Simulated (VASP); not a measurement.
# W4C3 in VASP: single point with r2SCAN+rVV10

Aim: the single point of W4C3 with r2SCAN+rVV10.

Program: VASP 6.6.1. These are calculated values, not measurements. Logs are shortened: lines on timing, memory, paths and dates and some standing lists are left out, and cuts for length are marked.

### Step 1. The cell of the first run

The cell holds a slab with vacuum, 7 atoms: a = 2.906 Å, b = 2.906 Å, c = 29.447 Å, α = 90.00°, β = 90.00°, γ = 120.00°.

### Step 2. Single point, r2SCAN+rVV10

The input, POSCAR:

```
W4C3
1.0
    1.4528808022      2.5164633669      0.0000000000
   -2.9057616045      0.0000000000      0.0000000000
    0.0000000000      0.0000000000     29.4472668913
W C
4 3
Direct
    0.0000000000      0.0000000000      0.2037540537
    0.0000000000      0.0000000000      0.2984603841
    0.0000000000      0.0000000000      0.3947152786
    0.0000000000      0.0000000000      0.4904000163
    0.6666666667      0.3333333333      0.2498259440
    0.6666666667      0.3333333333      0.3468565681
    0.6666666667      0.3333333333      0.4437066401
```

The input, INCAR.step1:

```
PREC = Accurate
ENCUT = 580
ISMEAR = 1
SIGMA = 0.1
LREAL = False
LASPH = True
NELM = 120
LDIPOL = True
IDIPOL = 3
DIPOL = 0.5 0.5 0.347
NBANDS = 43
GGA = PE
ALGO = Normal
EDIFF = 1E-5
LWAVE = True
LCHARG = False
GGA_COMPAT = False
NELMDL = -8
```

The input, INCAR.step2:

```
PREC = Accurate
ENCUT = 580
EDIFF = 1E-6
ISMEAR = 1
SIGMA = 0.1
LREAL = False
LASPH = True
NELM = 120
ALGO = Normal
ISIF = 2
LWAVE = False
LCHARG = True
LDIPOL = True
IDIPOL = 3
DIPOL = 0.5 0.5 0.347
METAGGA = R2SCAN
LMIXTAU = True
LUSE_VDW = True
IVDW_NL = 2
BPARAM = 11.95
CPARAM = 0.0093
LELF = True
LVHAR = True
LVACPOTAV = True
NBANDS = 43
ISTART = 1
GGA_COMPAT = False
```

The input, KPOINTS:

```
regular mesh
0
Gamma
  15 15 1
```

Potentials or basis: VASP PAW PBE potentials, release 64 (W_sv, C).

Run with:

```sh
$ cat potpaw_PBE.64/W_sv/POTCAR potpaw_PBE.64/C/POTCAR > POTCAR
$ cp INCAR.step1 INCAR
$ mpirun -np 1 vasp_std > vasp.out
$ cp INCAR.step2 INCAR
$ mpirun -np 1 vasp_std > vasp.out
```

OUTCAR:

```text
PREC = Accurate
   ENCUT = 580
   EDIFF = 1E-6
   ISMEAR = 1
   LREAL = False
   LASPH = True
   NELM = 120
   ISIF = 2
   METAGGA = R2SCAN
   IVDW_NL = 2
   BPARAM = 11.95
   ISTART = 1

 ion  position               nearest neighbor table
   1  0.000  0.000  0.204-   5 2.16   5 2.16   5 2.16   2 2.79
   2  0.000  0.000  0.298-   6 2.20   6 2.20   6 2.20   5 2.21   5 2.21   5 2.21   1 2.79   3 2.83

   3  0.000  0.000  0.395-   6 2.19   6 2.19   6 2.19   7 2.21   7 2.21   7 2.21   4 2.82   2 2.83

   4  0.000  0.000  0.490-   7 2.17   7 2.17   7 2.17   3 2.82
   5  0.667  0.333  0.250-   1 2.16   1 2.16   1 2.16   2 2.21   2 2.21   2 2.21
   6  0.667  0.333  0.347-   3 2.19   3 2.19   3 2.19   2 2.20   2 2.20   2 2.20
   7  0.667  0.333  0.444-   4 2.17   4 2.17   4 2.17   3 2.21   3 2.21   3 2.21

  LATTYP: Found a hexagonal cell.
 ALAT       =     2.9057616045
 C/A-ratio  =    10.1340959442

  Lattice vectors:

 A1 = (   1.4528808022,   2.5164633669,   0.0000000000)
 A2 = (  -2.9057616045,   0.0000000000,   0.0000000000)
 A3 = (   0.0000000000,   0.0000000000,  29.4472668913)

Analysis of symmetry for initial positions (statically):
=====================================================================
 Subroutine PRICEL returns:
 Original cell was already a primitive cell.

 Routine SETGRP: Setting up the symmetry group for a
 hexagonal supercell.

 Subroutine GETGRP returns: Found  6 space group operations
 (whereof  6 operations were pure point group operations)
 out of a pool of 24 trial point group operations.

The static configuration has the point symmetry C_3v.

Analysis of symmetry for dynamics (positions and initial velocities):
=====================================================================
 Subroutine PRICEL returns:
 Original cell was already a primitive cell.

 Routine SETGRP: Setting up the symmetry group for a
 hexagonal supercell.

 Subroutine GETGRP returns: Found  6 space group operations
 (whereof  6 operations were pure point group operations)
 out of a pool of 24 trial point group operations.

The dynamic configuration has the point symmetry C_3v.

 Subroutine INISYM returns: Found  6 space group operations
 (whereof  6 operations are pure point group operations),
 and found     1 'primitive' translations

----------------------------------------------------------------------------------------

                                     Primitive cell
[... 111 lines left out ...]
   PSTRESS=    0.0 pullay stress
   NELECT =      68.0000    total number of electrons
   NUPDOWN=      -1.0000    fix difference up-down
   EMIN   =  10.00;   EMAX   =-10.00  energy-range for DOS
   EFERMI =   0.00;   METHOD = LEGACY
   ISMEAR =     1;   SIGMA  =   0.10  broadening in eV -4-tet -1-fermi 0-gaus
   EFERMI_NEDOS =   21; number of points for ismear=-14 and -15
   IALGO  =     38    algorithm
   IMIX   =      4    mixing-type and parameters
     AMIX     =   0.40;   BMIX     =  1.00
     AMIX_MAG =   1.60;   BMIX_MAG =  1.00
  volume/ion in A,a.u.               =      30.76       207.58
  Fermi-wavevector in a.u.,A,eV,Ry     =   1.114840  2.106742 16.910254  1.242869
  Thomas-Fermi vector in A             =   2.251439
   LORBIT       =      0    0 simple, 1 ext, 2 COOP (PROOUT), +10 PAW based schemes
   METAGGA = R2SCAN    functional components
   LHFCALC =     F    Hartree Fock is set to
   AEXX    =    0.0000 exact exchange contribution
   IVDW_NL    =     2    kernel type
   BPARAM     =11.9500
   IVDW    =     0    specifies the selected vdW correction
   LEPSILON=     F    determine dielectric tensor
   LRPA    =     F    only Hartree local field effects (RPA)
 non-spin polarized calculation
 Methfessel and Paxton  Order N= 1 SIGMA  =   0.10
  energy-cutoff  :      580.00
  volume of cell :      215.33
 maximum number of plane-waves:      6858
 NGX is ok and might be reduce to    24
   NGX = 11   NGY = 11   NGZ =115

 dipolmoment           0.000000      0.000000     -0.000200 electrons x Angstroem

 number of electron      67.9999999 magnetization

 dipolmoment           0.000000      0.000000      0.000036 electrons x Angstroem

 Free energy of the ion-electron system (eV)
  ---------------------------------------------------
  ext. energy  EPLUGINS =         0.00000000
  ---------------------------------------------------
  free energy    TOTEN  =      -231.70607861 eV

  energy without entropy =     -231.70773257  energy(sigma->0) =     -231.70662993

 E-fermi :   0.8100     XC(G=0):  -6.1472

 val. band max:        0.7569205328   @ k =   0.4000   0.0667   0.0000
 cond. band min:       0.9311119706   @ k =   0.0667   0.0667   0.0000
 fundamental gap:      0.1741914378
 Fermi energy:         0.8100088905

 k-point     1 :       0.0000    0.0000    0.0000
  band No.  band energies     occupation
      1     -75.4579      2.00000
      2     -75.4309      2.00000
      3     -75.1726      2.00000
      4     -75.1607      2.00000
      5     -39.4906      2.00000
      6     -39.2088      2.00000
[... 1093 lines left out ...]
     42       5.3535      0.00000
     43       6.5839      0.00000

 [... further k-points ...]

------------------------ aborting loop because EDIFF is reached ----------------------------------------

  FORCE on cell =-STRESS in cart. coord.  units (eV):
  Direction    XX          YY          ZZ          XY          YZ          ZX
  --------------------------------------------------------------------------------------
  -------------------------------------------------------------------------------------
  Total       -5.1267163     -5.1267163     -0.1324241      0.0000000     -0.0000000     -0.0000000
  in kB      -38.1464639    -38.1464639     -0.9853309      0.0000000     -0.0000000     -0.0000000
  external PRESSURE =     -25.7594196 kB  Pullay stress =       0.0000000 kB

 VOLUME and BASIS-vectors are now :
 -----------------------------------------------------------------------------
  energy-cutoff  :      580.00
  volume of cell :      215.33
      direct lattice vectors                 reciprocal lattice vectors
     1.452880802  2.516463367  0.000000000     0.000000000  0.397383095  0.000000000
    -2.905761604  0.000000000  0.000000000    -0.344143855  0.198691547  0.000000000
     0.000000000  0.000000000 29.447266891     0.000000000  0.000000000  0.033959009

 POSITION                                       TOTAL-FORCE (eV/Angst)
 -----------------------------------------------------------------------------------
      0.00000      0.00000      6.00000         0.000000     -0.000000     -0.107964
      0.00000      0.00000      8.78884        -0.000000     -0.000000      0.025256
      0.00000      0.00000     11.62329         0.000000      0.000000      0.471003
      0.00000      0.00000     14.44094         0.000000      0.000000     -0.395246
      0.00000      1.67764      7.35669         0.000000      0.000000     -0.022247
      0.00000      1.67764     10.21398         0.000000      0.000000     -0.142237
      0.00000      1.67764     13.06595        -0.000000      0.000000      0.171435
 -----------------------------------------------------------------------------------
    total drift:                               -0.000000      0.000000     -0.000655

  FREE ENERGIE OF THE ION-ELECTRON SYSTEM (eV)
  ---------------------------------------------------
  free  energy   TOTEN  =      -231.7060786107 eV

  energy  without entropy=     -231.7077325708  energy(sigma->0) =     -231.70662993

 vacuum level on the upper side and lower side of the slab         6.033         6.033
```

OUTCAR.step1:

```text
PREC = Accurate
   ENCUT = 580
   ISMEAR = 1
   LREAL = False
   LASPH = True
   NELM = 120
   GGA = PE
   EDIFF = 1E-5
   NELMDL = -8

 ion  position               nearest neighbor table
[... 1350 lines left out ...]
      0.00000      1.67764     10.21398        -0.000000     -0.000000     -0.142083
      0.00000      1.67764     13.06595        -0.000000     -0.000000      0.190858
 -----------------------------------------------------------------------------------
    total drift:                               -0.000000     -0.000000     -0.000177

  FREE ENERGIE OF THE ION-ELECTRON SYSTEM (eV)
  ---------------------------------------------------
  free  energy   TOTEN  =       -77.2579741202 eV

  energy  without entropy=      -77.2579841599  energy(sigma->0) =      -77.25797747

 vacuum level on the upper side and lower side of the slab         5.994         5.994
```

OSZICAR.step1:

```text
N       E                     dE             d eps       ncg     rms          rms(c)
DAV:   1     0.836795296623E+03    0.83680E+03   -0.42925E+04  2698   0.163E+03
DAV:   2    -0.412035193250E+02   -0.87800E+03   -0.85894E+03  2744   0.483E+02
DAV:   3    -0.860851376604E+02   -0.44882E+02   -0.44002E+02  2851   0.108E+02
[... 22 lines left out ...]
DAV:  26    -0.772579156992E+02   -0.27709E-04   -0.95564E-06  1635   0.127E-02    0.643E-03
DAV:  27    -0.772579403552E+02   -0.24656E-04   -0.86989E-06  1459   0.148E-02    0.694E-03
DAV:  28    -0.772579549860E+02   -0.14631E-04   -0.19329E-06  1414   0.687E-03    0.366E-03
DAV:  29    -0.772579680657E+02   -0.13080E-04   -0.10807E-06  1343   0.446E-03    0.170E-03
DAV:  30    -0.772579741202E+02   -0.60545E-05   -0.36980E-07  1312   0.258E-03
   1 F= -.77257974E+02 E0= -.77257977E+02  d E =0.100397E-04
```

It took 39 min on 1 thread of Intel Xeon Platinum 8488C (Sapphire Rapids), shared host; peak memory 1 GiB.

Results:

- Free energy: -231.7061 eV
- Largest force: 0.471 eV/Å
- Band gap on the k mesh: zero (bands 34 and 35 overlap by 0.57 eV)

Forces on the atoms (eV/Å):
```
W    0.000  0.000 -0.108
W    0.000  0.000  0.025
W    0.000  0.000  0.471
W    0.000  0.000 -0.395
C    0.000  0.000 -0.022
C    0.000  0.000 -0.142
C    0.000  0.000  0.171
```

Caveat: the PAW data sets were made with another functional, which shifts forces and pressure a little; spin-orbit coupling is left out, which moves the levels of the heavy elements.

The gap in the log of VASP goes by the Fermi energy; the results here count the filled bands.